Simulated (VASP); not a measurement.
Write the native input for VASP 6.6.1 that does the following.

* Task: single point
* Functional: PBE
* Potentials or basis: VASP PAW PBE potentials, release 64 (Ag, Rh_pv, Te)
* Cutoff: 520 eV
* k mesh: 3 × 3 × 5
* Occupations: fermi-dirac, width 0.0532 eV
* Spin: no spin polarisation
* Dipole correction: no
* Further INCAR settings: ALGO = Normal; EDIFF = 1e-06; NBANDS = 56

The structure of Ag6Te2Rh lies in POSCAR:

```
Ag6Te2Rh
1.0
    3.8766010000      6.7144660000      0.0000000000
   -3.8766010000      6.7144660000      0.0000000000
    0.0000000000      0.0000000000      3.8554050000
Ag Rh Te
6 1 2
Direct
    0.2420000000      0.7580000000      0.0000000000
    0.7580000000      0.0000000000      0.0000000000
    0.0000000000      0.2420000000      0.0000000000
    0.6068000000      0.3932000000      0.5000000000
    0.3932000000      0.0000000000      0.5000000000
    0.0000000000      0.6068000000      0.5000000000
    0.0000000000      0.0000000000      0.5000000000
    0.3333000000      0.3334000000      0.0000000000
    0.6667000000      0.6666000000      0.0000000000
```

The input as run:

INCAR

```
SYSTEM = Ag6Te2Rh
  PREC = Accurate
  ENCUT = 520
  EDIFF = 1E-6
  ISMEAR = -1
  SIGMA = 0.0532
  LREAL = .FALSE.
  LASPH = .TRUE.
  NELM = 80
  ALGO = Normal
  ISIF = 2
  LWAVE = .FALSE.
  LCHARG = .TRUE.
  GGA = PE
  LELF = .TRUE.
  LVHAR = .TRUE.
  NBANDS = 56
```

KPOINTS

```
regular mesh
0
G
  3 3 5
  0 0 0
```

Potentials or basis: VASP PAW PBE potentials, release 64 (Ag, Rh_pv, Te).

Run with:

```console
$ cat potpaw_PBE.64/Ag/POTCAR potpaw_PBE.64/Rh_pv/POTCAR potpaw_PBE.64/Te/POTCAR > POTCAR
$ mpirun -np 1 vasp_std > vasp.out
```

Results of the run:

* Pressure: -2.7 GPa
* Largest force: 0.343 eV/Å
* Band gap on the k mesh: zero (an odd number of electrons rules out a gap without spin polarisation)

Caveat: spin-orbit coupling is left out, which moves the levels of the heavy elements.

Wall time 2.8 min on 1 thread of AMD EPYC 7R13 Processor (Zen 3) (shared host), peak memory 0.34 GiB.
